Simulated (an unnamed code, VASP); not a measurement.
Two plane-wave programs on SiC

POSCAR

```
SiC
1.0
    4.3480000000      0.0000000000      0.0000000000
    0.0000000000     -4.3480000000      0.0000000000
    0.0000000000      0.0000000000     -4.3480000000
Si C
4 4
Direct
    0.0000000000      0.4448022079      0.5000000000
    0.5000000000      0.0000000000      0.5000000000
    0.5000000000      0.5000000000      0.0000000000
    0.0000000000      0.0000000000      0.0000000000
    0.7500000000      0.7500000000      0.7500000000
    0.2500000000      0.2500000000      0.7500000000
    0.2500000000      0.7500000000      0.2500000000
    0.7500000000      0.2500000000      0.2500000000
```

The input INCAR.step1:

```
SYSTEM = SiC
PREC = Accurate
ENCUT = 520
ISMEAR = 0
SIGMA = 0.05
LREAL = .False.
LASPH = .True.
NELM = 60
NBANDS = 26
GGA = PE
ALGO = Normal
EDIFF = 1E-4
LWAVE = .True.
LCHARG = .False.
```

The input INCAR.step2:

```
SYSTEM = SiC
PREC = Accurate
ENCUT = 520
EDIFF = 1E-7
ISMEAR = 0
SIGMA = 0.05
LREAL = .False.
LASPH = .True.
NELM = 60
ALGO = Normal
ISIF = 2
LWAVE = .False.
LCHARG = .True.
METAGGA = R2SCAN
LMIXTAU = .True.
LELF = .True.
LVHAR = .True.
NBANDS = 26
ISTART = 1
```

Contents of KPOINTS:

```
regular mesh
0
Gamma
  6 6 6
  0 0 0
```

Input for the unnamed code:

```yaml
crystal:
  lattice:
    - [4.348, 0.0, 0.0]
    - [0.0, -4.348, 0.0]
    - [0.0, 0.0, -4.348]
  atoms:
    - { symbol: Si, position: [0.0, 0.4448022079, 0.5] }
    - { symbol: Si, position: [0.5, 0.0, 0.5] }
    - { symbol: Si, position: [0.5, 0.5, 0.0] }
    - { symbol: Si, position: [0.0, 0.0, 0.0] }
    - { symbol: C, position: [0.75, 0.75, 0.75] }
    - { symbol: C, position: [0.25, 0.25, 0.75] }
    - { symbol: C, position: [0.25, 0.75, 0.25] }
    - { symbol: C, position: [0.75, 0.25, 0.25] }
basis:
  ecutwfc: 500
kpoints:
  mp_grid: { grid: [6, 6, 6] }
hamiltonian:
  xc: r2scan
scf:
  occupations: { method: gaussian, width: 0.05 }
output:
  forces: true
  stress: true
  eigenvalues: true
  write_density: true
  write_potential: true
  elf: true
  volumetric_format: npy
```

Alike in both runs: task single point; functional r2SCAN; k mesh 6 × 6 × 6; occupations gaussian, width 0.05 eV; no spin polarisation.

|  | VASP | unnamed code |
| --- | --- | --- |
| version | VASP 6.6.1 | unnamed code |
| potentials or method | VASP PAW PBE potentials, release 64 (Si, C) | scalar-relativistic, plane waves, PAW |
| plane-wave cutoff (eV) | 520 | 500 |
| valence electrons in the cell | 32 | 32 |

```csv
,VASP,unnamed code,unnamed code less VASP
gap on the k mesh at the Fermi level (eV),0.69,0.68,-0.009
least direct gap on the mesh (eV),0.69,0.68,-0.009
pressure (GPa),3.1,3.3,+0.21
"traceless stress, the component that is largest in VASP (GPa)",-4.10,-4.14,-0.040
rms of the force components (eV/Å),1.485,1.488,+0.0036
```

VASP's potentials were made for PBE, not for r2SCAN. Atom by atom the forces differ by 0.005 eV/Å (rms over components). With one functional, cell and mesh, what is left measures potentials, basis and numerics.

How long it took:

|  | unnamed code | VASP |
| --- | --- | --- |
| wall time | 6.5 s | not given |
| run on | 2 threads | 1 core |
| processor | Intel Xeon 6975P-C (Granite Rapids) | AMD EPYC 7R13 (Zen 3) |
| launch command | `dft run input.yaml --threads 2 --pin off --max-ram 5120MiB --backend cpu --events-out ev --progress --plain --runs-dir out` | `mpirun -np 1 vasp_std > vasp.out` |

Each time is that of a single run on a host shared with other jobs, which can slow it. A time includes anything else that the run computed. The unnamed code was a development build.
